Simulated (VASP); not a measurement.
Here is a VASP 6.6.1 calculation.

File INCAR:

```
ALGO     = Normal         # electronic algorithm
EDIFF    = 1E-6           # SCF threshold, eV
ENCUT    = 750            # plane-wave cutoff, eV
GGA      = PE             # functional
GGA_COMPAT= False        
ISIF     = 2              # what is computed and relaxed
ISMEAR   = 0              # smearing method
LASPH    = True           # aspherical terms in the spheres
LCHARG   = False          # write CHGCAR
LREAL    = False          # projectors in reciprocal space
LWAVE    = False          # write WAVECAR
NBANDS   = 18             # bands
NELM     = 120            # most SCF steps
PREC     = Accurate       # precision mode
SIGMA    = 0.02           # smearing width, eV
```

Contents of KPOINTS:

```
k-points
0
Gamma
  8 8 6
```

File POSCAR:

```
LiF
1.0
    2.8758975136      0.0000000000      0.0000000000
    0.0000000000      2.8758975136      0.0000000000
    0.0000000000      0.0000000000      4.0671332903
Li F
2 2
Direct
    0.0000000000      0.0000000000      0.0000000000
    0.5000000000      0.5000000000      0.5000000000
    0.5000000000      0.5000000000      0.0000000000
    0.0000000000      0.0000000000      0.5000000000
```

Potentials or basis: VASP PAW PBE potentials, release 64 (Li_sv, F).

Launch:

```console
$ cat potpaw_PBE.64/Li_sv/POTCAR potpaw_PBE.64/F/POTCAR > POTCAR
$ mpirun -np 1 vasp_std > vasp.out
```

Question: Predict the pressure.

Answer: -0.7 GPa.

Question: What does it give for the band gap on the k mesh?

Answer: 8.82 eV.

A k mesh can miss the band edges.

The PBE single point behind this (4 atoms in its input) needed 29 s (wall time) on one MPI rank of Intel Xeon 8481C. The host was shared with other jobs.
